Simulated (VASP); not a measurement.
Set up this calculation in VASP 6.6.1, as the native input.

* Task: single point
* Functional: PBEsol
* Potentials or basis: VASP PAW PBE potentials, release 64 (Al)
* Cutoff: 500 eV
* k mesh: 14 × 14 × 14
* Occupations: fermi-dirac, width 0.05 eV
* Spin: no spin polarisation
* Dipole correction: no
* Further INCAR settings: ALGO = Normal; EDIFF = 1e-06; NBANDS = 8

The structure of Al lies in POSCAR:

```
Al
1.0
    0.0000000000      2.0239800000      2.0037402000
    2.0239800000      0.0000000000      2.0037402000
    2.0239800000      2.0239800000      0.0000000000
Al
1
Direct
    0.0000000000      0.0000000000      0.0000000000
```

This cell differs from its parent crystal: zz strain of -1 %.

The input as run:

INCAR

```
ALGO = Normal ; EDIFF = 1E-6
ENCUT = 500 ; GGA = PS
GGA_COMPAT = F ; ISIF = 2
ISMEAR = -1 ; LASPH = T
LCHARG = F ; LREAL = F
LWAVE = F ; NBANDS = 8
NELM = 120 ; PREC = Accurate
SIGMA = 0.05
```

KPOINTS

```
k-points
0
Gamma
  14 14 14
```

Potentials or basis: VASP PAW PBE potentials, release 64 (Al).

The run is started by

```sh
$ cat potpaw_PBE.64/Al/POTCAR > POTCAR
$ mpirun -np 1 vasp_std > vasp.out
```

It gave:

The pressure is -1.3 GPa and the band gap on the k mesh is zero (an odd number of electrons rules out a gap without spin polarisation).

Caveat: the cell differs from its parent crystal (zz strain of -1 %); the PAW data sets were made with another functional, which shifts forces and pressure a little.

Wall time 14 s on 1 thread of Intel Xeon 8481C, on a shared host, peak memory 0.15 GiB.
